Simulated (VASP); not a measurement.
Wanted: the native input for a VASP 6.6.1 run.

```yaml
Task: single point
Functional: PBE
Dispersion: D3(BJ)
Potentials_or_basis: VASP PAW PBE potentials, release 64 (Hf_pv, S)
Cutoff: 500 eV
k_mesh: 2 × 2 × 2, shifted
Occupations: gaussian, width 0.01 eV
Spin: no spin polarisation
Dipole_correction: no
Further_INCAR_settings: LREAL = Auto; ALGO = Normal; EDIFF = 1e-06; NBANDS = 206
```

The structure of HfS2 lies in POSCAR:

```
HfS2
1.0
   -9.0146571002     -3.1227688221      5.7703877075
    9.0146571002      3.1227688221      5.7703877075
   -1.8029314200      9.3683064662     -5.7703877075
Hf S
16 32
Direct
    0.0000000000      0.5000000000      0.5000000000
    0.7500000000      0.1250000000      0.8750000000
    0.0000000000      0.2500000000      0.2500000000
    0.2500000000      0.1250000000      0.3750000000
    0.7500000000      0.6250000000      0.3750000000
    0.5000000000      0.2500000000      0.7500000000
    0.0000000000      0.7500000000      0.7500000000
    0.7500000000      0.3750000000      0.1250000000
    0.2500000000      0.3750000000      0.6250000000
    0.7500000000      0.8750000000      0.6250000000
    0.5000000000      0.5000000000      0.0000000000
    0.0000000000      0.0000000000      0.0000000000
    0.5000000000      0.0000000000      0.5000000000
    0.2500000000      0.6250000000      0.8750000000
    0.5000000000      0.7500000000      0.2500000000
    0.2500000000      0.8750000000      0.1250000000
    0.0404696590      0.8738029923      0.1666666667
    0.7904696590      0.4988029923      0.5416666667
    0.0404696590      0.6238029923      0.9166666667
    0.2904696590      0.4988029923      0.0416666667
    0.7904696590      0.9988029923      0.0416666667
    0.5404696590      0.6238029923      0.4166666667
    0.0404696590      0.1238029923      0.4166666667
    0.7904696590      0.7488029923      0.7916666667
    0.2904696590      0.7488029923      0.2916666667
    0.7904696590      0.2488029923      0.2916666667
    0.5404696590      0.8738029923      0.6666666667
    0.0404696590      0.3738029923      0.6666666667
    0.5404696590      0.3738029923      0.1666666667
    0.2904696590      0.9988029923      0.5416666667
    0.5404696590      0.1238029923      0.9166666667
    0.2904696590      0.2488029923      0.7916666667
    0.9595303410      0.6261970077      0.3333333333
    0.7095303410      0.2511970077      0.7083333333
    0.9595303410      0.3761970077      0.0833333333
    0.2095303410      0.2511970077      0.2083333333
    0.7095303410      0.7511970077      0.2083333333
    0.4595303410      0.3761970077      0.5833333333
    0.9595303410      0.8761970077      0.5833333333
    0.7095303410      0.5011970077      0.9583333333
    0.2095303410      0.5011970077      0.4583333333
    0.7095303410      0.0011970077      0.4583333333
    0.4595303410      0.6261970077      0.8333333333
    0.9595303410      0.1261970077      0.8333333333
    0.4595303410      0.1261970077      0.3333333333
    0.2095303410      0.7511970077      0.7083333333
    0.4595303410      0.8761970077      0.0833333333
    0.2095303410      0.0011970077      0.9583333333
```

One way to write it, as run:

INCAR

```
SYSTEM = HfS2
PREC = Accurate
ENCUT = 500
EDIFF = 1E-6
ISMEAR = 0
SIGMA = 0.01
LREAL = Auto
LASPH = .TRUE.
NELM = 120
ALGO = Normal
ISIF = 2
LWAVE = .FALSE.
LCHARG = .FALSE.
GGA = PE
IVDW = 12
NBANDS = 206
GGA_COMPAT = .FALSE.
LUSENCCL = .FALSE.
```

KPOINTS

```
Automatic mesh
0
Gamma
  2 2 2
  0.5 0.5 0.5
```

Potentials or basis: VASP PAW PBE potentials, release 64 (Hf_pv, S).

Command:

```bash
$ cat potpaw_PBE.64/Hf_pv/POTCAR potpaw_PBE.64/S/POTCAR > POTCAR
$ mpirun -np 1 vasp_std > vasp.out
```

It gave:

```
Pressure                   : -0.6 GPa
Largest force              : 0.066 eV/Å
Band gap on the k mesh     : 1.02 eV
Dispersion energy per atom : -0.341 eV
```

Caveat: spin-orbit coupling is left out, which moves the levels of the heavy elements; a shifted mesh leaves out Γ, where band edges can lie.

Wall time 95 s on 1 × NVIDIA H100 80GB with 1 thread of Intel(R) Xeon(R) Platinum 8481C CPU @ 2.70GHz (Sapphire Rapids), on a shared host, peak memory 2 GiB.
